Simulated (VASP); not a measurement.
# ZrS2 in VASP: further runs

The runs below take ZrS2 through single point, with PBE+D3(BJ).

All numbers are computed with VASP 6.6.1; they aren't measurements. Logs are shortened: lines on timing, memory, paths and dates and some standing lists are left out, and cuts for length are marked.

## Step 1: The cell of the first run

The cell holds a slab with vacuum, 3 atoms: a = 3.430 Å, b = 3.430 Å, c = 31.842 Å, α = 90.00°, β = 90.00°, γ = 120.00°.

## Step 2: Single point, PBE+D3(BJ)

The input, INCAR:

```
SYSTEM = ZrS2
PREC = Accurate ; ENCUT = 400
EDIFF = 1E-6 ; ISMEAR = 0
SIGMA = 0.02 ; LREAL = .False.
LASPH = .True. ; NELM = 120
ALGO = Normal ; ISIF = 2
LWAVE = .False. ; LCHARG = .True.
LDIPOL = .True. ; IDIPOL = 3
DIPOL = 0.5 0.5 0.500 ; GGA = PE
IVDW = 12 ; LELF = .True.
LVHAR = .True. ; LVACPOTAV = .True.
NBANDS = 19 ; GGA_COMPAT = .False.
NELMDL = -8
```

The input, KPOINTS:

```
Automatic mesh
0
Gamma
  9 9 1
  0 0 0
```

The input, POSCAR:

```
ZrS2
1.0
    3.4300000000      0.0000000000      0.0000000000
   -1.7150000000      2.9704671350      0.0000000000
    0.0000000000      0.0000000000     31.8416303012
S Zr
2 1
Direct
    0.6666666667      0.3333333333      0.4553885908
    0.3333333333      0.6666666667      0.5446114092
    0.0000000000      0.0000000000      0.5000000000
```

Potentials or basis: VASP PAW PBE potentials, release 64 (S, Zr_sv).

On the command line:

```console
$ cat potpaw_PBE.64/S/POTCAR potpaw_PBE.64/Zr_sv/POTCAR > POTCAR
$ mpirun -np 1 vasp_std > vasp.out
```

OUTCAR:

```text
SYSTEM = ZrS2
   PREC = Accurate
   ENCUT = 400
   EDIFF = 1E-6
   ISMEAR = 0
   LREAL = .False.
   LASPH = .True.
   NELM = 120
   ISIF = 2
   GGA = PE
   IVDW = 12
   NELMDL = -8
 IVDW          = 12

 ion  position               nearest neighbor table
   1  0.667  0.333  0.455-   3 2.44   3 2.44   3 2.44
   2  0.333  0.667  0.545-   3 2.44   3 2.44   3 2.44
   3  0.000  0.000  0.500-   1 2.44   2 2.44   1 2.44   2 2.44   1 2.44   2 2.44

  LATTYP: Found a hexagonal cell.
 ALAT       =     3.4300000000
 C/A-ratio  =     9.2832741403

  Lattice vectors:

 A1 = (   3.4300000000,   0.0000000000,   0.0000000000)
 A2 = (  -1.7150000000,   2.9704671350,   0.0000000000)
 A3 = (   0.0000000000,   0.0000000000,  31.8416303012)

Analysis of symmetry for initial positions (statically):
=====================================================================
 Subroutine PRICEL returns:
 Original cell was already a primitive cell.

 Routine SETGRP: Setting up the symmetry group for a
 hexagonal supercell.

 Subroutine GETGRP returns: Found 12 space group operations
 (whereof 12 operations were pure point group operations)
 out of a pool of 24 trial point group operations.

The static configuration has the point symmetry D_3d.

Analysis of symmetry for dynamics (positions and initial velocities):
=====================================================================
 Subroutine PRICEL returns:
 Original cell was already a primitive cell.

 Routine SETGRP: Setting up the symmetry group for a
 hexagonal supercell.

 Subroutine GETGRP returns: Found 12 space group operations
 (whereof 12 operations were pure point group operations)
 out of a pool of 24 trial point group operations.

The dynamic configuration has the point symmetry D_3d.

 Subroutine INISYM returns: Found 12 space group operations
 (whereof 12 operations are pure point group operations),
 and found     1 'primitive' translations

----------------------------------------------------------------------------------------

                                     Primitive cell

  volume of cell :     324.4249

  direct lattice vectors                    reciprocal lattice vectors
     3.430000000  0.000000000  0.000000000     0.291545190  0.168323694  0.000000000
    -1.715000000  2.970467135  0.000000000     0.000000000  0.336647387  0.000000000
     0.000000000  0.000000000 31.841630301     0.000000000  0.000000000  0.031405427

  length of vectors
[... 74 lines left out ...]
   NSW    =      0    number of steps for IOM
   IBRION =     -1    ionic relax: 0-MD 1-quasi-New 2-CG
   NFREE  =      0    steps in history (QN), initial steepest desc. (CG)
   ISIF   =      2    stress and relaxation
   ISYM   =      2    0-nonsym 1-usesym 2-fastsym
   POTIM  = 0.5000    time-step for ionic-motion
   TEBEG  =    0.0;   TEEND  =   0.0 temperature during run
   PSTRESS=    0.0 pullay stress
   NELECT =      24.0000    total number of electrons
   NUPDOWN=      -1.0000    fix difference up-down
   EMIN   =  10.00;   EMAX   =-10.00  energy-range for DOS
   EFERMI =   0.00;   METHOD = LEGACY
   ISMEAR =     0;   SIGMA  =   0.02  broadening in eV -4-tet -1-fermi 0-gaus
   EFERMI_NEDOS =   21; number of points for ismear=-14 and -15
   IALGO  =     38    algorithm
   IMIX   =      4    mixing-type and parameters
     AMIX     =   0.40;   BMIX     =  1.00
     AMIX_MAG =   1.60;   BMIX_MAG =  1.00
  volume/ion in A,a.u.               =     108.14       729.78
  Fermi-wavevector in a.u.,A,eV,Ry     =   0.687238  1.298692  6.425979  0.472296
  Thomas-Fermi vector in A             =   1.767696
   LORBIT       =      0    0 simple, 1 ext, 2 COOP (PROOUT), +10 PAW based schemes
   GGA     = PE    functional components
   LHFCALC =     F    Hartree Fock is set to
   AEXX    =    0.0000 exact exchange contribution
   IVDW    =    12    specifies the selected vdW correction
   LEPSILON=     F    determine dielectric tensor
   LRPA    =     F    only Hartree local field effects (RPA)
 non-spin polarized calculation
 Gauss-broadening in eV      SIGMA  =   0.02
  energy-cutoff  :      400.00
  volume of cell :      324.42
 maximum number of plane-waves:      5949
 NGX is ok and might be reduce to    24

 number of electron      24.0000004 magnetization

 dipolmoment           0.000000      0.000000     -0.000000 electrons x Angstroem

 Free energy of the ion-electron system (eV)
  ---------------------------------------------------
  ext. energy  EPLUGINS =         0.00000000
  ---------------------------------------------------
  free energy    TOTEN  =       -20.77099114 eV

  energy without entropy =      -20.77099114  energy(sigma->0) =      -20.77099114

 E-fermi :  -3.5211     XC(G=0):  -2.1922

 val. band max:       -3.7391268511   @ k =   0.0000   0.0000   0.0000
 cond. band min:      -3.0006972344   @ k =   0.4444   0.0000   0.0000
 fundamental gap:      0.7384296167
 Fermi energy:        -3.5210619950

 k-point     1 :       0.0000    0.0000    0.0000
  band No.  band energies     occupation
      1     -52.2005      2.00000
      2     -30.4557      2.00000
      3     -30.1375      2.00000
      4     -30.1375      2.00000
      5     -17.0151      2.00000
      6     -15.5113      2.00000
[... 241 lines left out ...]
      6     -15.4438      2.00000
[... 11 lines left out ...]
     18       5.0542      0.00000
     19       5.3686      0.00000

------------------------ aborting loop because EDIFF is reached ----------------------------------------

 Edisp (eV)   -0.84806

 E8    (eV) :    -0.3850

  FORCE on cell =-STRESS in cart. coord.  units (eV):
  Direction    XX          YY          ZZ          XY          YZ          ZX
  --------------------------------------------------------------------------------------
  -------------------------------------------------------------------------------------
  Total       7.92556     7.92556     5.70117     0.00000    -0.00000    -0.00000
  in kB      39.14052    39.14052    28.15533     0.00000    -0.00000    -0.00000
  external pressure =       35.48 kB  Pullay stress =        0.00 kB

 VOLUME and BASIS-vectors are now :
 -----------------------------------------------------------------------------
  energy-cutoff  :      400.00
  volume of cell :      324.42
      direct lattice vectors                 reciprocal lattice vectors
     3.430000000  0.000000000  0.000000000     0.291545190  0.168323694  0.000000000
    -1.715000000  2.970467135  0.000000000     0.000000000  0.336647387  0.000000000
     0.000000000  0.000000000 31.841630301     0.000000000  0.000000000  0.031405427

 POSITION                                       TOTAL-FORCE (eV/Angst)
 -----------------------------------------------------------------------------------
      1.71500      0.99016     14.50032         0.000000      0.000000     -2.026495
     -0.00000      1.98031     17.34132        -0.000000      0.000000      2.026495
      0.00000      0.00000     15.92082        -0.000000      0.000000      0.000000
 -----------------------------------------------------------------------------------
    total drift:                               -0.000000     -0.000000      0.000000

  FREE ENERGIE OF THE ION-ELECTRON SYSTEM (eV)
  ---------------------------------------------------
  free  energy   TOTEN  =       -21.6190500650 eV

  energy  without entropy=      -21.6190500650  energy(sigma->0) =      -21.61905007

 vacuum level on the upper side and lower side of the slab         2.210         2.210
```

stdout:

```text
POSCAR found type information on POSCAR S Zr
 POSCAR found :  2 types and       3 ions
 scaLAPACK will be used
 LDA part: xc-table for (Slater+PW92), standard interpolation
 POSCAR, INCAR and KPOINTS ok, starting setup
 FFT: planning ... GRIDC
 FFT: planning ... GRID_SOFT
 FFT: planning ... GRID
 WAVECAR not read
 entering main loop
 -----------------------------------------------------------------------------
|                                                                             |
|           W    W    AA    RRRRR   N    N  II  N    N   GGGG   !!!           |
|           W    W   A  A   R    R  NN   N  II  NN   N  G    G  !!!           |
|           W    W  A    A  R    R  N N  N  II  N N  N  G       !!!           |
|           W WW W  AAAAAA  RRRRR   N  N N  II  N  N N  G  GGG   !            |
|           WW  WW  A    A  R   R   N   NN  II  N   NN  G    G                |
|           W    W  A    A  R    R  N    N  II  N    N   GGGG   !!!           |
|                                                                             |
|     Did not find any points to average over, which means that no vacuum     |
|     field-free region was found. Please increase the size of  your cell     |
|     in the dimension of the dipole correction to obtain accurate            |
|     workfunction values.                                                    |
|                                                                             |
 -----------------------------------------------------------------------------
```

Wall time 2.3 min (1 thread of Intel Xeon 8481C, shared host); peak memory 0.36 GiB.

What came out:

| Quantity | Value |
| --- | --- |
| Free energy | -21.6191 eV |
| Largest force | 2.026 eV/Å |
| Band gap on the k mesh | 0.74 eV (least direct gap 1.60 eV) |
| Dispersion energy per atom | -0.283 eV |

Forces on the atoms (eV/Å):
```
S    0.000  0.000 -2.026
S    0.000  0.000  2.026
Zr   0.000  0.000  0.000
```

Caveat: semilocal functionals underestimate gaps, and a narrow one can read as zero.

## Step 3: Single point, PBE+D3(BJ)

The input, INCAR:

```
PREC = Accurate ; ENCUT = 400
EDIFF = 1E-6 ; ISMEAR = 0
SIGMA = 0.02 ; LREAL = F
LASPH = T ; NELM = 120
ALGO = Normal ; ISIF = 2
LWAVE = F ; LCHARG = F
LDIPOL = T ; IDIPOL = 3
DIPOL = 0.5 0.5 0.500 ; GGA = PE
IVDW = 12 ; NBANDS = 19
GGA_COMPAT = F ; NELMDL = -8
```

The input, KPOINTS:

```
regular mesh
0
Gamma
  9 9 1
```

The input, POSCAR:

```
ZrS2
1.0
    3.4300000000      0.0000000000      0.0000000000
   -1.7150000000      2.9704671350      0.0000000000
    0.0000000000      0.0000000000     31.8416303012
S Zr
2 1
Direct
    0.6666666667      0.3333333333      0.4518083721
    0.3333333333      0.6666666667      0.5481916279
    0.0000000000      0.0000000000      0.5000000000
```

Potentials or basis: VASP PAW PBE potentials, release 64 (S, Zr_sv).

On the command line:

```console
$ cat potpaw_PBE.64/S/POTCAR potpaw_PBE.64/Zr_sv/POTCAR > POTCAR
$ mpirun -np 1 vasp_std > vasp.out
```

Run time: 81 s. Hardware: 1 thread of Intel Xeon 8481C, shared host; peak memory 0.35 GiB.

It converged, with:

```yaml
Free_energy: -21.8821 eV
Largest_force: 0.317 eV/Å
Band_gap_on_the_k_mesh: 0.34 eV (least direct gap 1.32 eV)
Dispersion_energy_per_atom: -0.276 eV
```

Forces on the atoms (eV/Å):
```
S    0.000  0.000 -0.317
S    0.000  0.000  0.317
Zr   0.000  0.000  0.000
```

Levels at points of the mesh, in eV from the valence-band top:
```csv
k point,band 8,band 9,band 10,band 11,band 12,band 13,band 14,band 15,band 16,band 17
"(0.00, 0.00, 0.00)",-2.66,-2.66,-1.64,0.00,0.00,1.57,1.57,1.83,5.04,5.04
```

Caveat: semilocal functionals underestimate gaps, and a narrow one can read as zero.

## Step 4: Single point, PBE+D3(BJ)

This run uses another cell than the first one.

The input, INCAR:

```
SYSTEM = ZrS2
PREC = Accurate ; ENCUT = 400
EDIFF = 1E-6 ; ISMEAR = 0
SIGMA = 0.02 ; LREAL = .FALSE.
LASPH = .TRUE. ; NELM = 120
ALGO = Normal ; ISIF = 2
LWAVE = .FALSE. ; LCHARG = .FALSE.
LDIPOL = .TRUE. ; IDIPOL = 3
DIPOL = 0.5 0.5 0.500 ; GGA = PE
IVDW = 12 ; NBANDS = 19
GGA_COMPAT = .FALSE. ; NELMDL = -8
```

The input, KPOINTS:

```
regular mesh
0
G
  9 9 1
  0 0 0
```

The input, POSCAR:

```
ZrS2
1.0
    3.7950000000      0.0000000000      0.0000000000
   -1.8975000000      3.2865664074      0.0000000000
    0.0000000000      0.0000000000     31.8416303012
S Zr
2 1
Direct
    0.6666666667      0.3333333333      0.4518083721
    0.3333333333      0.6666666667      0.5481916279
    0.0000000000      0.0000000000      0.5000000000
```

Potentials or basis: VASP PAW PBE potentials, release 64 (S, Zr_sv).

On the command line:

```console
$ cat potpaw_PBE.64/S/POTCAR potpaw_PBE.64/Zr_sv/POTCAR > POTCAR
$ mpirun -np 1 vasp_std > vasp.out
```

OUTCAR:

```text
SYSTEM = ZrS2
   PREC = Accurate
   ENCUT = 400
   EDIFF = 1E-6
   ISMEAR = 0
   LREAL = .FALSE.
   LASPH = .TRUE.
   NELM = 120
   ISIF = 2
   GGA = PE
   IVDW = 12
   NELMDL = -8
 IVDW          = 12

 ion  position               nearest neighbor table
   1  0.667  0.333  0.452-   3 2.67   3 2.67   3 2.67
   2  0.333  0.667  0.548-   3 2.67   3 2.67   3 2.67
   3  0.000  0.000  0.500-   1 2.67   2 2.67   1 2.67   2 2.67   1 2.67   2 2.67

  LATTYP: Found a hexagonal cell.
 ALAT       =     3.7950000000
 C/A-ratio  =     8.3904164167

  Lattice vectors:

 A1 = (   3.7950000000,   0.0000000000,   0.0000000000)
 A2 = (  -1.8975000000,   3.2865664074,   0.0000000000)
 A3 = (   0.0000000000,   0.0000000000,  31.8416303012)

Analysis of symmetry for initial positions (statically):
=====================================================================
 Subroutine PRICEL returns:
 Original cell was already a primitive cell.

 Routine SETGRP: Setting up the symmetry group for a
 hexagonal supercell.
[... 158 lines left out ...]

 E-fermi :  -4.5364     XC(G=0):  -2.0515

 val. band max:       -4.6525428154   @ k =   0.0000   0.0000   0.0000
 cond. band min:      -3.5267890143   @ k =   0.4444  -0.0000   0.0000
 fundamental gap:      1.1257538011
 Fermi energy:        -4.5363519875

 k-point     1 :       0.0000    0.0000    0.0000
  band No.  band energies     occupation
      1     -53.9345      2.00000
      2     -31.9035      2.00000
      3     -31.8017      2.00000
      4     -31.8017      2.00000
      5     -16.5700      2.00000
      6     -15.7139      2.00000
[... 241 lines left out ...]
      6     -15.6475      2.00000
[... 11 lines left out ...]
     18       3.4165      0.00000
     19       3.9201      0.00000

------------------------ aborting loop because EDIFF is reached ----------------------------------------

 vacuum level on the upper side and lower side of the slab       (xc-potential included)        -0.006        -0.006

 Edisp (eV)   -0.66507

 E8    (eV) :    -0.3018

  FORCE on cell =-STRESS in cart. coord.  units (eV):
  Direction    XX          YY          ZZ          XY          YZ          ZX
  --------------------------------------------------------------------------------------
  -------------------------------------------------------------------------------------
  Total      -4.67522    -4.67522    -4.17963     0.00000     0.00000    -0.00000
  in kB     -18.86095   -18.86095   -16.86160     0.00000     0.00000    -0.00000
  external pressure =      -18.19 kB  Pullay stress =        0.00 kB

 VOLUME and BASIS-vectors are now :
 -----------------------------------------------------------------------------
  energy-cutoff  :      400.00
  volume of cell :      397.15
      direct lattice vectors                 reciprocal lattice vectors
     3.795000000  0.000000000  0.000000000     0.263504611  0.152134458  0.000000000
    -1.897500000  3.286566407  0.000000000     0.000000000  0.304268917  0.000000000
     0.000000000  0.000000000 31.841630301     0.000000000  0.000000000  0.031405427

 POSITION                                       TOTAL-FORCE (eV/Angst)
 -----------------------------------------------------------------------------------
      1.89750      1.09552     14.38632        -0.000000     -0.000000      1.349247
     -0.00000      2.19104     17.45532         0.000000      0.000000     -1.349247
      0.00000      0.00000     15.92082        -0.000000      0.000000     -0.000000
 -----------------------------------------------------------------------------------
    total drift:                                0.000000     -0.000000      0.000000

  FREE ENERGIE OF THE ION-ELECTRON SYSTEM (eV)
  ---------------------------------------------------
  free  energy   TOTEN  =       -21.8624756011 eV

  energy  without entropy=      -21.8624756011  energy(sigma->0) =      -21.86247560

 vacuum level on the upper side and lower side of the slab         1.912         1.912
```

Wall time 2.2 min (1 thread of Intel Xeon 8481C, shared host); peak memory 0.41 GiB.

Results:

```yaml
Free_energy: -21.8625 eV
Largest_force: 1.349 eV/Å
Band_gap_on_the_k_mesh: 1.13 eV (least direct gap 1.64 eV)
Dispersion_energy_per_atom: -0.222 eV
```

Forces in eV/Å, atoms in the order of the input:
```
S    0.000  0.000  1.349
S    0.000  0.000 -1.349
Zr   0.000  0.000  0.000
```

## Step 5: Single point, PBE+D3(BJ)

This run uses another cell than the first one.

The input, INCAR:

```
SYSTEM = ZrS2
PREC     = Accurate       ! precision mode
ENCUT    = 400            ! plane-wave cutoff, eV
EDIFF    = 1E-6           ! SCF threshold, eV
ISMEAR   = 0              ! smearing method
SIGMA    = 0.02           ! smearing width, eV
LREAL    = .FALSE.        ! projectors in reciprocal space
LASPH    = .TRUE.         ! aspherical terms in the spheres
NELM     = 120            ! most SCF steps
ALGO     = Normal         ! electronic algorithm
ISIF     = 2              ! what is computed and relaxed
LWAVE    = .FALSE.        ! write WAVECAR
LCHARG   = .FALSE.        ! write CHGCAR
LDIPOL   = .TRUE.       
IDIPOL   = 3            
DIPOL    = 0.5 0.5 0.500
GGA      = PE             ! functional
IVDW     = 12             ! dispersion correction
NBANDS   = 19             ! bands
GGA_COMPAT= .FALSE.      
NELMDL   = -8
```

KPOINTS is that of step 4.

The input, POSCAR:

```
ZrS2
1.0
    3.5760000000      0.0000000000      0.0000000000
   -1.7880000000      3.0969068439      0.0000000000
    0.0000000000      0.0000000000     31.8416303012
S Zr
2 1
Direct
    0.6666666667      0.3333333333      0.4518083721
    0.3333333333      0.6666666667      0.5481916279
    0.0000000000      0.0000000000      0.5000000000
```

On the command line:

```console
$ cat potpaw_PBE.64/S/POTCAR potpaw_PBE.64/Zr_sv/POTCAR > POTCAR
$ mpirun -np 1 vasp_std > vasp.out
```

Run time: 56 s. Hardware: 1 thread of Intel Xeon 8481C, shared host; peak memory 0.35 GiB.

The run converged. Its results:

```
Free energy                : -22.1140 eV
Largest force              : 0.497 eV/Å
Band gap on the k mesh     : 0.74 eV (least direct gap 1.63 eV)
Dispersion energy per atom : -0.253 eV
```

Forces in eV/Å, atoms in the order of the input:
```
S    0.000  0.000  0.497
S    0.000  0.000 -0.497
Zr   0.000  0.000  0.000
```

Levels at points of the mesh, in eV from the valence-band top:
| k point | band 9 | band 10 | band 11 | band 12 | band 13 | band 14 | band 15 | band 16 |
| --- | --- | --- | --- | --- | --- | --- | --- | --- |
| (0.00, 0.00, 0.00) | -2.46 | -1.20 | 0.00 | 0.00 | 1.63 | 1.63 | 2.14 | 4.89 |

Caveat: semilocal functionals underestimate gaps, and a narrow one can read as zero.

(Continued in part 2 of 2.)
